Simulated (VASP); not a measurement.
# Nb (R-3m) in VASP: single point with r2SCAN

Aim: the single point of Nb with r2SCAN.

Everything below comes from runs of VASP 6.6.1. Logs are shortened: lines on timing, memory, paths and dates and some standing lists are left out, and cuts for length are marked.

### 1 The cell of the first run

The structure is trigonal, space group R-3m (No. 166). The conventional cell has a = 3.095 Å, b = 3.095 Å, c = 6.971 Å, α = 90.00°, β = 90.00°, γ = 120.00°. Nb (site symmetry -3m) has 12 Nb at 2.93 to 3.09 Å within 3.9 Å.

### 2 Single point, r2SCAN

POSCAR reads:

```
Nb
1.0
    3.0945867814      0.0000000000      0.0000000000
   -1.5472933907      2.6799907669      0.0000000000
    1.5472933907      0.8933302556      2.3236158303
Nb
1
Direct
    0.0000000000      0.0000000000      0.0000000000
```

INCAR.step1 reads:

```
SYSTEM = Nb
PREC     = Accurate       ! precision mode
ENCUT    = 550            ! plane-wave cutoff, eV
ISMEAR   = 0              ! smearing method
SIGMA    = 0.1            ! smearing width, eV
LREAL    = .False.        ! projectors in reciprocal space
LASPH    = .True.         ! aspherical terms in the spheres
NELM     = 120            ! most SCF steps
NBANDS   = 12             ! bands
ISYM     = 0            
GGA      = PE             ! functional
ALGO     = Normal         ! electronic algorithm
EDIFF    = 1E-5           ! SCF threshold, eV
LWAVE    = .True.         ! write WAVECAR
LCHARG   = .False.        ! write CHGCAR
GGA_COMPAT= .False.
```

INCAR.step2 reads:

```
SYSTEM = Nb
PREC     = Accurate       ! precision mode
ENCUT    = 550            ! plane-wave cutoff, eV
EDIFF    = 1E-6           ! SCF threshold, eV
ISMEAR   = 0              ! smearing method
SIGMA    = 0.1            ! smearing width, eV
LREAL    = .False.        ! projectors in reciprocal space
LASPH    = .True.         ! aspherical terms in the spheres
NELM     = 120            ! most SCF steps
ALGO     = Normal         ! electronic algorithm
ISIF     = 2              ! what is computed and relaxed
LWAVE    = .False.        ! write WAVECAR
LCHARG   = .True.         ! write CHGCAR
METAGGA  = R2SCAN         ! meta-GGA
LMIXTAU  = .True.       
LELF     = .True.         ! ELF
LVHAR    = .True.       
NBANDS   = 12             ! bands
ISYM     = 0            
ISTART   = 1            
GGA_COMPAT= .False.
```

KPOINTS reads:

```
regular mesh
0
Gamma
  12 12 15
  0 0 0
```

Potentials or basis: VASP PAW PBE potentials, release 64 (Nb_sv).

Run with:

```
$ cat potpaw_PBE.64/Nb_sv/POTCAR > POTCAR
$ cp INCAR.step1 INCAR
$ mpirun -np 1 vasp_std > vasp.out
$ cp INCAR.step2 INCAR
$ mpirun -np 1 vasp_std > vasp.out
```

OUTCAR:

```text
SYSTEM = Nb
   PREC = Accurate
   ENCUT = 550
   EDIFF = 1E-6
   ISMEAR = 0
   LREAL = .False.
   LASPH = .True.
   NELM = 120
   ISIF = 2
   METAGGA = R2SCAN
   ISYM = 0
   ISTART = 1

 ion  position               nearest neighbor table
   1  0.000  0.000  0.000-

IMPORTANT INFORMATION: All symmetrisations will be switched off!
NOSYMM: (Re-)initialisation of all symmetry stuff for point group C_1.

----------------------------------------------------------------------------------------

                                     Primitive cell

  volume of cell :      19.2708

  direct lattice vectors                    reciprocal lattice vectors
     3.094586781  0.000000000  0.000000000     0.323144921  0.186567807 -0.286909160
    -1.547293391  2.679990767  0.000000000     0.000000000  0.373135614 -0.143454580
     1.547293391  0.893330256  2.323615830     0.000000000  0.000000000  0.430363740

  length of vectors
     3.094586781  3.094586781  2.931099846     0.470687850  0.399761683  0.430363740

  position of ions in fractional coordinates (direct lattice)
     0.000000000  0.000000000  0.000000000

  ion indices of the primitive-cell ions
   primitive index   ion index
                 1           1

----------------------------------------------------------------------------------------

 KPOINTS: regular mesh

Automatic generation of k-mesh.
 Grid dimensions read from file:
 generate k-points for:   12   12   15

 Generating k-lattice:

  Cartesian coordinates                     Fractional coordinates (reciprocal lattice)
     0.026928743  0.015547317 -0.023909097     0.083333333  0.000000000  0.000000000
     0.000000000  0.031094634 -0.011954548     0.000000000  0.083333333  0.000000000
     0.000000000  0.000000000  0.028690916     0.000000000  0.000000000  0.066666667

  Length of vectors
     0.039223988  0.033313474  0.028690916

  Shift w.r.t. Gamma in fractional coordinates (k-lattice)
     0.000000000  0.000000000  0.000000000

 -----------------------------------------------------------------------------
|                                                                             |
|           W    W    AA    RRRRR   N    N  II  N    N   GGGG   !!!           |
|           W    W   A  A   R    R  NN   N  II  NN   N  G    G  !!!           |
|           W    W  A    A  R    R  N N  N  II  N N  N  G       !!!           |
|           W WW W  AAAAAA  RRRRR   N  N N  II  N  N N  G  GGG   !            |
|           WW  WW  A    A  R   R   N   NN  II  N   NN  G    G                |
|           W    W  A    A  R    R  N    N  II  N    N   GGGG   !!!           |
|                                                                             |
[... 77 lines left out ...]
   EFERMI =   0.00;   METHOD = LEGACY
   ISMEAR =     0;   SIGMA  =   0.10  broadening in eV -4-tet -1-fermi 0-gaus
   EFERMI_NEDOS =   21; number of points for ismear=-14 and -15
   IALGO  =     38    algorithm
   IMIX   =      4    mixing-type and parameters
     AMIX     =   0.40;   BMIX     =  1.00
     AMIX_MAG =   1.60;   BMIX_MAG =  1.00
  volume/ion in A,a.u.               =      19.27       130.05
  Fermi-wavevector in a.u.,A,eV,Ry     =   1.435784  2.713239 28.048089  2.061476
  Thomas-Fermi vector in A             =   2.555045
   LORBIT       =      0    0 simple, 1 ext, 2 COOP (PROOUT), +10 PAW based schemes
   METAGGA = R2SCAN    functional components
   LHFCALC =     F    Hartree Fock is set to
   AEXX    =    0.0000 exact exchange contribution
   IVDW    =     0    specifies the selected vdW correction
   LEPSILON=     F    determine dielectric tensor
   LRPA    =     F    only Hartree local field effects (RPA)
 non-spin polarized calculation
 Gauss-broadening in eV      SIGMA  =   0.10
  energy-cutoff  :      550.00
  volume of cell :       19.27
 maximum number of plane-waves:       577
   NGX = 11   NGY = 11   NGZ = 11

 number of electron      13.0000000 magnetization

 Free energy of the ion-electron system (eV)
  ---------------------------------------------------
  ext. energy  EPLUGINS =         0.00000000
  ---------------------------------------------------
  free energy    TOTEN  =       -24.51760941 eV

  energy without entropy =      -24.50969727  energy(sigma->0) =      -24.51365334

 E-fermi :  10.5228     XC(G=0): -13.2210

 val. band max:       10.5197750650   @ k =   0.1667  -0.0833   0.1333
 cond. band min:      10.5231995602   @ k =  -0.2500  -0.2500   0.4000
 fundamental gap:      0.0034244952
 Fermi energy:        10.5227969598

 k-point     1 :       0.0000    0.0000    0.0000
  band No.  band energies     occupation
      1     -46.0150      2.00000
      2     -20.7551      2.00000
      3     -20.7528      2.00000
      4     -20.5574      2.00000
      5       4.0711      2.00000
      6      10.2300      1.99997
      7      10.2303      1.99996
      8      11.7289      0.00000
      9      13.6166      0.00000
     10      13.6169      0.00000
     11      22.8228      0.00000
     12      27.3415      0.00000
[... 331 lines left out ...]
 k-point    24 :       0.3333    0.1667   -0.0000
  band No.  band energies     occupation
      1     -45.7737      2.00000
      2     -21.7083      2.00000
      3     -21.2512      2.00000
      4     -20.9305      2.00000
      5       7.1728      2.00000
      6       7.7922      2.00000
      7      11.6451      0.00000
      8      13.9911      0.00000
      9      15.5567      0.00000
     10      17.0900      0.00000
     11      20.9162      0.00000
     12      24.7865      0.00000

 [... further k-points ...]

------------------------ aborting loop because EDIFF is reached ----------------------------------------

  FORCE on cell =-STRESS in cart. coord.  units (eV):
  Direction    XX          YY          ZZ          XY          YZ          ZX
  --------------------------------------------------------------------------------------
  -------------------------------------------------------------------------------------
  Total       -0.5260267     -0.5081563     -1.1319286     -0.0155394      0.0080880      0.0140185
  in kB      -43.7338867    -42.2481399    -94.1086046     -1.2919480      0.6724345      1.1654951
  external PRESSURE =     -60.0302104 kB  Pullay stress =       0.0000000 kB

 VOLUME and BASIS-vectors are now :
 -----------------------------------------------------------------------------
  energy-cutoff  :      550.00
  volume of cell :       19.27
      direct lattice vectors                 reciprocal lattice vectors
     3.094586781  0.000000000  0.000000000     0.323144921  0.186567807 -0.286909160
    -1.547293391  2.679990767  0.000000000     0.000000000  0.373135614 -0.143454580
     1.547293391  0.893330256  2.323615830     0.000000000  0.000000000  0.430363740

 POSITION                                       TOTAL-FORCE (eV/Angst)
 -----------------------------------------------------------------------------------
      0.00000      0.00000      0.00000         0.000001     -0.000000     -0.000000
 -----------------------------------------------------------------------------------
    total drift:                                0.000001     -0.000000     -0.000000

  FREE ENERGIE OF THE ION-ELECTRON SYSTEM (eV)
  ---------------------------------------------------
  free  energy   TOTEN  =       -24.5176094146 eV

  energy  without entropy=      -24.5096972711  energy(sigma->0) =      -24.51365334
```

OSZICAR.step1:

```text
N       E                     dE             d eps       ncg     rms          rms(c)
DAV:   1     0.120003306501E+03    0.12000E+03   -0.74480E+03 26056   0.112E+03
DAV:   2    -0.523493576233E+01   -0.12524E+03   -0.12086E+03 27964   0.395E+02
DAV:   3    -0.100184327700E+02   -0.47835E+01   -0.45498E+01 37196   0.674E+01
DAV:   4    -0.103534138138E+02   -0.33498E+00   -0.33214E+00 37016   0.161E+01
DAV:   5    -0.103661576468E+02   -0.12744E-01   -0.12735E-01 38192   0.263E+00    0.643E+00
DAV:   6    -0.995012081982E+01    0.41604E+00   -0.65588E-01 41756   0.101E+01    0.226E+00
DAV:   7    -0.990112952419E+01    0.48991E-01   -0.19290E-01 43024   0.542E+00    0.983E-01
DAV:   8    -0.990551148638E+01   -0.43820E-02   -0.12416E-02 30796   0.144E+00    0.511E-02
DAV:   9    -0.990554961930E+01   -0.38133E-04   -0.96125E-04 43804   0.329E-01    0.440E-02
DAV:  10    -0.990556714961E+01   -0.17530E-04   -0.27885E-05 27644   0.736E-02    0.116E-02
DAV:  11    -0.990556135002E+01    0.57996E-05   -0.24014E-06 21156   0.229E-02
   1 F= -.99055614E+01 E0= -.99013081E+01  d E =-.850655E-02
```

Run time: 12 min. Hardware: 1 thread of Oxide Virtual Turin-like, shared host; peak memory 0.33 GiB.

Results:

| Property | Result |
| --- | --- |
| Free energy | -24.5176 eV |
| Pressure | -6.0 GPa |
| Band gap on the k mesh | zero (an odd number of electrons rules out a gap without spin polarisation) |

Levels at points of the mesh, in eV from the Fermi level:
```
           k point  band 2  band 3  band 4  band 5  band 6  band 7  band 8  band 9  band 10  band 11
(0.00, 0.00, 0.00)  -31.28  -31.28  -31.08   -6.45   -0.29   -0.29    1.21    3.09     3.09    12.30
(0.50, 0.00, 0.00)  -32.34  -31.74  -31.50   -4.00   -3.29    3.59    4.70    5.30     5.59    10.92
(0.00, 0.50, 0.00)  -32.39  -31.36  -31.26   -3.86   -0.48    0.96    0.99    4.34     5.10    10.51
(0.50, 0.50, 0.00)  -32.39  -31.36  -31.26   -3.86   -0.48    0.96    0.99    4.34     5.10    10.51
```

Caveat: the stress differs along the axes, from -9 to -4 GPa; the PAW data sets were made with another functional, which shifts forces and pressure a little.
